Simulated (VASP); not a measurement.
# Na (Fd-3m) in VASP: further runs

Runs on Na. Level: PBE. Tasks: single point.

All numbers are computed with VASP 6.6.1; they aren't measurements. Logs are shortened: lines on timing, memory, paths and dates and some standing lists are left out, and cuts for length are marked.

## 1. The cell of the first run

The structure is cubic, space group Fd-3m (No. 227). The conventional cell has a = 7.524 Å, b = 7.524 Å, c = 7.524 Å, α = 90.00°, β = 90.00°, γ = 90.00°. Within 4.3 Å of Na (site symmetry -43m) lie 4 Na at 3.26 Å.

This isn't the form of Na at room conditions, which is bcc.

## 2. Single point, PBE (53.24 Å³/atom)

Contents of INCAR:

```
PREC = Accurate ; ENCUT = 520
EDIFF = 1E-7 ; ISMEAR = -1
SIGMA = 0.03 ; LREAL = F
LASPH = T ; NELM = 100
ALGO = Normal ; ISIF = 2
LWAVE = F ; LCHARG = F
GGA = PE ; NBANDS = 14
```

Contents of KPOINTS:

```
Automatic mesh
0
Gamma
  10 10 10
```

Contents of POSCAR:

```
Na
1.0
    0.0000000000      3.7619554434      3.7619554434
    3.7619554434      0.0000000000      3.7619554434
    3.7619554434      3.7619554434      0.0000000000
Na
2
Direct
    0.0000000000      0.0000000000      0.0000000000
    0.2500000000      0.2500000000      0.2500000000
```

Potentials or basis: VASP PAW PBE potentials, release 64 (Na_pv).

On the command line:

```
cat potpaw_PBE.64/Na_pv/POTCAR > POTCAR
mpirun -np 1 vasp_std > vasp.out
```

OUTCAR:

```text
PREC = Accurate
   ENCUT = 520
   EDIFF = 1E-7
   ISMEAR = -1
   LREAL = F
   LASPH = T
   NELM = 100
   ISIF = 2
   GGA = PE

 ion  position               nearest neighbor table
   1  0.000  0.000  0.000-
   2  0.250  0.250  0.250-

  LATTYP: Found a face centered cubic cell.
 ALAT       =     7.5239108868

  Lattice vectors:

 A1 = (   0.0000000000,   3.7619554434,   3.7619554434)
 A2 = (   3.7619554434,   0.0000000000,   3.7619554434)
 A3 = (   3.7619554434,   3.7619554434,   0.0000000000)

Analysis of symmetry for initial positions (statically):
=====================================================================
 Subroutine PRICEL returns:
 Original cell was already a primitive cell.

 Routine SETGRP: Setting up the symmetry group for a
 face centered cubic supercell.

 Subroutine GETGRP returns: Found 48 space group operations
 (whereof 24 operations were pure point group operations)
 out of a pool of 48 trial point group operations.

The static configuration has the point symmetry T_d .
 The point group associated with its full space group is O_h .

Analysis of symmetry for dynamics (positions and initial velocities):
=====================================================================
 Subroutine PRICEL returns:
 Original cell was already a primitive cell.

 Routine SETGRP: Setting up the symmetry group for a
 face centered cubic supercell.

 Subroutine GETGRP returns: Found 48 space group operations
 (whereof 24 operations were pure point group operations)
 out of a pool of 48 trial point group operations.

The dynamic configuration has the point symmetry T_d .
 The point group associated with its full space group is O_h .

 Subroutine INISYM returns: Found 48 space group operations
 (whereof 24 operations are pure point group operations),
 and found     1 'primitive' translations

----------------------------------------------------------------------------------------

                                     Primitive cell

  volume of cell :     106.4807

  direct lattice vectors                    reciprocal lattice vectors
     0.000000000  3.761955443  3.761955443    -0.132909602  0.132909602  0.132909602
     3.761955443  0.000000000  3.761955443     0.132909602 -0.132909602  0.132909602
     3.761955443  3.761955443  0.000000000     0.132909602  0.132909602 -0.132909602

  length of vectors
[... 83 lines left out ...]
   LREAL  =      F    real-space projection
   EDIFFG = 0.1E-05   stopping-criterion for IOM
   NSW    =      0    number of steps for IOM
   IBRION =     -1    ionic relax: 0-MD 1-quasi-New 2-CG
   NFREE  =      0    steps in history (QN), initial steepest desc. (CG)
   ISIF   =      2    stress and relaxation
   ISYM   =      2    0-nonsym 1-usesym 2-fastsym
   POTIM  = 0.5000    time-step for ionic-motion
   TEBEG  =    0.0;   TEEND  =   0.0 temperature during run
   PSTRESS=    0.0 pullay stress
   NELECT =      14.0000    total number of electrons
   NUPDOWN=      -1.0000    fix difference up-down
   EMIN   =  10.00;   EMAX   =-10.00  energy-range for DOS
   EFERMI =   0.00;   METHOD = LEGACY
   ISMEAR =    -1;   SIGMA  =   0.03  broadening in eV -4-tet -1-fermi 0-gaus
   EFERMI_NEDOS =   21; number of points for ismear=-14 and -15
   IALGO  =     38    algorithm
   IMIX   =      4    mixing-type and parameters
     AMIX     =   0.40;   BMIX     =  1.00
     AMIX_MAG =   1.60;   BMIX_MAG =  1.00
  volume/ion in A,a.u.               =      53.24       359.28
  Fermi-wavevector in a.u.,A,eV,Ry     =   0.832455  1.573111  9.428573  0.692981
  Thomas-Fermi vector in A             =   1.945513
   LORBIT       =      0    0 simple, 1 ext, 2 COOP (PROOUT), +10 PAW based schemes
   GGA     = PE    functional components
   LHFCALC =     F    Hartree Fock is set to
   AEXX    =    0.0000 exact exchange contribution
   IVDW    =     0    specifies the selected vdW correction
   LEPSILON=     F    determine dielectric tensor
   LRPA    =     F    only Hartree local field effects (RPA)
 non-spin polarized calculation
  energy-cutoff  :      520.00
  volume of cell :      106.48
 maximum number of plane-waves:      2884
   NGX = 19   NGY = 19   NGZ = 19

 number of electron      13.9999996 magnetization

 Free energy of the ion-electron system (eV)
  ---------------------------------------------------
  ext. energy  EPLUGINS =         0.00000000
  ---------------------------------------------------
  free energy    TOTEN  =        -1.94944469 eV

  energy without entropy =       -1.94677138  energy(sigma->0) =       -1.94810803

 E-fermi :  -0.5533     XC(G=0):  -5.5456

 val. band max:       -0.6158001093   @ k =  -0.3000   0.4000   0.1000
 cond. band min:      -0.5416174507   @ k =  -0.3000   0.4000   0.2000
 fundamental gap:      0.0741826586
 Fermi energy:        -0.5532990380

 k-point     1 :       0.0000    0.0000    0.0000
  band No.  band energies     occupation
      1     -25.9767      2.00000
      2     -25.9767      2.00000
      3     -25.9767      2.00000
      4     -25.9405      2.00000
      5     -25.9405      2.00000
      6     -25.9405      2.00000
      7      -3.1460      2.00000
      8       4.0876      0.00000
      9       4.0877      0.00000
     10       4.0877      0.00000
     11       4.4060      0.00000
     12       4.4060      0.00000
     13       4.4060      0.00000
     14       6.1391      0.00000
[... 377 lines left out ...]
      1     -25.9830      2.00000
      2     -25.9827      2.00000
      3     -25.9673      2.00000
      4     -25.9506      2.00000
      5     -25.9347      2.00000
      6     -25.9344      2.00000
      7      -1.7893      2.00000
      8       1.1413      0.00000
      9       1.5226      0.00000
     10       2.1275      0.00000
     11       2.8045      0.00000
     12       3.5122      0.00000
     13       7.0315      0.00000
     14       7.5531      0.00000

 [... further k-points ...]
[... 5 lines left out ...]
  --------------------------------------------------------------------------------------
  -------------------------------------------------------------------------------------
  Total        0.0432161      0.0432161      0.0432161     -0.0000000     -0.0000000      0.0000000
  in kB        0.6502574      0.6502574      0.6502574     -0.0000000     -0.0000000      0.0000000
  external PRESSURE =       0.6502574 kB  Pullay stress =       0.0000000 kB

 VOLUME and BASIS-vectors are now :
 -----------------------------------------------------------------------------
  energy-cutoff  :      520.00
  volume of cell :      106.48
      direct lattice vectors                 reciprocal lattice vectors
     0.000000000  3.761955443  3.761955443    -0.132909602  0.132909602  0.132909602
     3.761955443  0.000000000  3.761955443     0.132909602 -0.132909602  0.132909602
     3.761955443  3.761955443  0.000000000     0.132909602  0.132909602 -0.132909602

 POSITION                                       TOTAL-FORCE (eV/Angst)
 -----------------------------------------------------------------------------------
      0.00000      0.00000      0.00000         0.000000      0.000000     -0.000000
      1.88098      1.88098      1.88098        -0.000000     -0.000000      0.000000
 -----------------------------------------------------------------------------------
    total drift:                               -0.000000     -0.000000      0.000000

  FREE ENERGIE OF THE ION-ELECTRON SYSTEM (eV)
  ---------------------------------------------------
  free  energy   TOTEN  =        -1.9494446864 eV

  energy  without entropy=       -1.9467713769  energy(sigma->0) =       -1.94810803
```

stdout:

```text
POSCAR found type information on POSCAR Na
 POSCAR found :  1 types and       2 ions
 scaLAPACK will be used
 LDA part: xc-table for (Slater+PW92), standard interpolation
 POSCAR, INCAR and KPOINTS ok, starting setup
 FFT: planning ... GRIDC
 FFT: planning ... GRID_SOFT
 FFT: planning ... GRID
 WAVECAR not read
 entering main loop
```

Run time: 72 s. Hardware: 1 thread of Oxide Virtual Turin-like, shared host; peak memory 0.21 GiB.

Results:

```yaml
Free_energy: -1.9494 eV
Pressure: 0.1 GPa
Band_gap_on_the_k_mesh: zero (bands 7 and 8 overlap by 0.68 eV)
```

Levels at points of the mesh, in eV from the Fermi level:
```
           k point  band 4  band 5  band 6  band 7  band 8  band 9  band 10  band 11
(0.00, 0.00, 0.00)  -25.39  -25.39  -25.39   -2.59    4.64    4.64     4.64     4.96
(0.50, 0.00, 0.00)  -25.39  -25.38  -25.38   -0.83   -0.32    3.90     3.90     4.65
(0.50, 0.50, 0.00)  -25.41  -25.38  -25.38    0.04    0.04    2.42     2.42     3.05
```

## 3. Single point, PBE

This run uses another cell than the first one, of 54.33 Å³/atom.

Contents of INCAR:

```
SYSTEM = Na
ALGO = Normal
EDIFF = 1E-6
ENCUT = 520
GGA = PE
ISIF = 2
ISMEAR = -1
LASPH = .TRUE.
LCHARG = .FALSE.
LREAL = .FALSE.
LWAVE = .FALSE.
NBANDS = 14
NELM = 100
PREC = Accurate
SIGMA = 0.03
```

Contents of KPOINTS:

```
k-points
0
G
  10 10 10
  0 0 0
```

Contents of POSCAR:

```
Na
1.0
    0.0000000000      3.7873748323      3.7873748323
    3.7873748323      0.0000000000      3.7873748323
    3.7873748323      3.7873748323      0.0000000000
Na
2
Direct
    0.0000000000      0.0000000000      0.0000000000
    0.2500000000      0.2500000000      0.2500000000
```

Potentials or basis: VASP PAW PBE potentials, release 64 (Na_pv).

On the command line:

```
cat potpaw_PBE.64/Na_pv/POTCAR > POTCAR
mpirun -np 1 vasp_std > vasp.out
```

Run time: 52 s. Hardware: 1 thread of Oxide Virtual Turin-like, shared host; peak memory 0.21 GiB.

Results (log left out):

```
Free energy            : -1.9500 eV
Pressure               : 0.0 GPa
Band gap on the k mesh : zero (bands 7 and 8 overlap by 0.65 eV)
```

Levels at points of the mesh, in eV from the Fermi level:
| k point | band 3 | band 4 | band 5 | band 6 | band 7 | band 8 | band 9 | band 10 | band 11 | band 12 |
| --- | --- | --- | --- | --- | --- | --- | --- | --- | --- | --- |
| (0.00, 0.00, 0.00) | -25.42 | -25.38 | -25.38 | -25.38 | -2.55 | 4.58 | 4.58 | 4.58 | 4.91 | 4.91 |
| (0.50, 0.00, 0.00) | -25.42 | -25.39 | -25.38 | -25.38 | -0.82 | -0.30 | 3.85 | 3.85 | 4.61 | 4.61 |
| (0.50, 0.50, 0.00) | -25.40 | -25.40 | -25.38 | -25.38 | 0.04 | 0.04 | 2.39 | 2.39 | 3.03 | 3.03 |

## 4. Single point, PBE

This run uses another cell than the first one, of 54.33 Å³/atom.

Contents of INCAR:

```
ALGO = Normal
EDIFF = 1E-6
ENCUT = 520
GGA = PE
ISIF = 2
ISMEAR = -1
LASPH = True
LCHARG = False
LREAL = False
LWAVE = False
NBANDS = 14
NELM = 60
PREC = Accurate
SIGMA = 0.03
```

Contents of KPOINTS:

```
k-points
0
Gamma
  10 10 10
```

POSCAR is that of step 3.

On the command line:

```
cat potpaw_PBE.64/Na_pv/POTCAR > POTCAR
mpirun -np 1 vasp_std > vasp.out
```

It took 68 s on 1 thread of Oxide Virtual Turin-like, shared host; peak memory 0.21 GiB.

It converged, with:

```yaml
Free_energy: -1.9500 eV
Pressure: 0.0 GPa
Band_gap_on_the_k_mesh: zero (bands 7 and 8 overlap by 0.65 eV)
```

Levels at points of the mesh, in eV from the Fermi level:
```
           k point  band 3  band 4  band 5  band 6  band 7  band 8  band 9  band 10  band 11  band 12
(0.00, 0.00, 0.00)  -25.42  -25.38  -25.38  -25.38   -2.55    4.58    4.58     4.58     4.91     4.91
(0.50, 0.00, 0.00)  -25.42  -25.39  -25.38  -25.38   -0.82   -0.30    3.85     3.85     4.61     4.61
(0.50, 0.50, 0.00)  -25.40  -25.40  -25.38  -25.38    0.04    0.04    2.39     2.39     3.03     3.03
```

## 5. Single point, PBE (55.41 Å³/atom)

This run uses another cell than the first one, of 55.41 Å³/atom.

Contents of INCAR:

```
PREC = Accurate
ENCUT = 520
EDIFF = 1E-6
ISMEAR = -1
SIGMA = 0.03
LREAL = F
LASPH = T
NELM = 100
ALGO = Normal
ISIF = 2
LWAVE = F
LCHARG = T
GGA = PE
LELF = T
LVHAR = T
NBANDS = 14
```

Contents of KPOINTS:

```
Automatic mesh
0
Gamma
  10 10 10
```

Contents of POSCAR:

```
Na
1.0
    0.0000000000      3.8124575158      3.8124575158
    3.8124575158      0.0000000000      3.8124575158
    3.8124575158      3.8124575158      0.0000000000
Na
2
Direct
    0.0000000000      0.0000000000      0.0000000000
    0.2500000000      0.2500000000      0.2500000000
```

Potentials or basis: VASP PAW PBE potentials, release 64 (Na_pv).

On the command line:

```
cat potpaw_PBE.64/Na_pv/POTCAR > POTCAR
mpirun -np 1 vasp_std > vasp.out
```

OUTCAR:

```text
PREC = Accurate
   ENCUT = 520
   EDIFF = 1E-6
   ISMEAR = -1
   LREAL = F
   LASPH = T
   NELM = 100
   ISIF = 2
   GGA = PE

 ion  position               nearest neighbor table
   1  0.000  0.000  0.000-
   2  0.250  0.250  0.250-

  LATTYP: Found a face centered cubic cell.
 ALAT       =     7.6249150316

  Lattice vectors:

 A1 = (   0.0000000000,   3.8124575158,   3.8124575158)
[... 583 lines left out ...]
      6     -26.0235      2.00000
      7      -1.8422      2.00000
      8       0.9945      0.00000
      9       1.4046      0.00000
     10       1.9822      0.00000
     11       2.6599      0.00000
     12       3.3424      0.00000
     13       6.7791      0.00000
     14       7.2587      0.00000

 [... further k-points ...]
[... 5 lines left out ...]
  --------------------------------------------------------------------------------------
  -------------------------------------------------------------------------------------
  Total       -0.0384813     -0.0384813     -0.0384813     -0.0000000     -0.0000000     -0.0000000
  in kB       -0.5563078     -0.5563078     -0.5563078     -0.0000000     -0.0000000     -0.0000000
  external PRESSURE =      -0.5563078 kB  Pullay stress =       0.0000000 kB

 VOLUME and BASIS-vectors are now :
 -----------------------------------------------------------------------------
  energy-cutoff  :      520.00
  volume of cell :      110.83
      direct lattice vectors                 reciprocal lattice vectors
     0.000000000  3.812457516  3.812457516    -0.131149002  0.131149002  0.131149002
     3.812457516  0.000000000  3.812457516     0.131149002 -0.131149002  0.131149002
     3.812457516  3.812457516  0.000000000     0.131149002  0.131149002 -0.131149002

 POSITION                                       TOTAL-FORCE (eV/Angst)
 -----------------------------------------------------------------------------------
      0.00000      0.00000      0.00000         0.000000      0.000000      0.000000
      1.90623      1.90623      1.90623        -0.000000     -0.000000     -0.000000
 -----------------------------------------------------------------------------------
    total drift:                               -0.000000     -0.000000      0.000000

  FREE ENERGIE OF THE ION-ELECTRON SYSTEM (eV)
  ---------------------------------------------------
  free  energy   TOTEN  =        -1.9496664189 eV

  energy  without entropy=       -1.9470134399  energy(sigma->0) =       -1.94833993
```

OSZICAR:

```text
N       E                     dE             d eps       ncg     rms          rms(c)
DAV:   1     0.913081150347E+02    0.91308E+02   -0.73373E+03  1356   0.852E+02
DAV:   2     0.169366464973E+01   -0.89614E+02   -0.89023E+02  1352   0.247E+02
DAV:   3    -0.189351698293E+01   -0.35872E+01   -0.35839E+01  1754   0.606E+01
DAV:   4    -0.195039118616E+01   -0.56874E-01   -0.56872E-01  1442   0.799E+00
DAV:   5    -0.195187883877E+01   -0.14877E-02   -0.14876E-02  1724   0.136E+00    0.174E-01
DAV:   6    -0.195062277506E+01    0.12561E-02   -0.10863E-03  1670   0.345E-01    0.115E-01
DAV:   7    -0.194966818842E+01    0.95459E-03   -0.20169E-03  1738   0.348E-01    0.193E-02
DAV:   8    -0.194966736413E+01    0.82429E-06   -0.20821E-04  1658   0.203E-01    0.650E-03
DAV:   9    -0.194966641895E+01    0.94518E-06   -0.80695E-06  1730   0.444E-02
   1 F= -.19496664E+01 E0= -.19483399E+01  d E =-.265298E-02
```

Wall time 70 s (1 thread of Oxide Virtual Turin-like, shared host); peak memory 0.22 GiB.

Results:

| Quantity | Value |
| --- | --- |
| Free energy | -1.9497 eV |
| Pressure | -0.1 GPa |
| Band gap on the k mesh | zero (bands 7 and 8 overlap by 0.63 eV) |

Levels at points of the mesh, in eV from the Fermi level:
```
           k point  band 4  band 5  band 6  band 7  band 8  band 9  band 10  band 11
(0.00, 0.00, 0.00)  -25.38  -25.38  -25.38   -2.51    4.53    4.53     4.53     4.86
(0.50, 0.00, 0.00)  -25.38  -25.38  -25.38   -0.82   -0.28    3.80     3.80     4.58
(0.50, 0.50, 0.00)  -25.40  -25.38  -25.38    0.04    0.04    2.37     2.37     3.00
```

(Part 1 of 2 ends here.)

The gap in the log of VASP goes by the Fermi energy; the results here count the filled bands.